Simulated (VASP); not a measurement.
Hf2As3:

```
Hf As
1.0
     4.80970    0.00000    0.00000
     0.00000    4.80970    0.00000
     0.00000    0.00000    4.80970
Hf As
2 3
Cartesian
  0.0000 0.0000 0.0000
  2.4048 2.4048 2.4048
  0.0000 2.4048 2.4048
  2.4048 0.0000 2.4048
  2.4048 2.4048 0.0000
```

The cell was generated, and may not be a known phase.

```yaml
Program: VASP 6.6.1
Task: relaxation of cell and atoms
Functional: PBE
Potentials_or_basis: VASP PAW PBE potentials, release 64 (Hf_pv, As)
Cutoff: 500 eV
k_mesh: 4 × 4 × 4
Occupations: gaussian, width 0.1 eV
Spin: no spin polarisation
```

At the start: pressure 13.0 GPa; volume 22.25 Å³/atom.

Task: How do energy, volume and symmetry change on relaxing?

Result: Over 3 steps the energy falls by 117.0 meV/atom and the volume is 25.50 Å³/atom (+14.6 %); space group Pm-3m (No. 221, to 0.1 Å) before and after.

The path:
```csv
step,energy change (eV),largest force (eV/Å),pressure (GPa),volume (Å³)
1,0.0000,0.0000,12.97,111.26
2,-0.2209,0.0000,-6.72,142.87
3,-0.5848,0.0000,-0.13,127.51
```

Final structure:
```xyz
5
Lattice="5.0333 0.0000 0.0000 0.0000 5.0333 0.0000 0.0000 0.0000 5.0333" Properties=species:S:1:pos:R:3 pbc="T T T"
Hf    0.0000    0.0000    0.0000
Hf    2.5166    2.5166    2.5166
As    0.0000    2.5166    2.5166
As    2.5166    0.0000    2.5166
As    2.5166    2.5166    0.0000
```

Caveat: the highest band is partly filled, so the run has too few bands; an odd number of electrons without spin polarisation forces a metal; a magnetic or distorted state may lie lower.

The PBE cell relaxation behind this (5 atoms in its input) took 2.8 min of wall time on one MPI rank of Intel Xeon 8481C. Command: `mpirun -np 1 vasp_std > vasp.out`. The host was shared with other jobs.
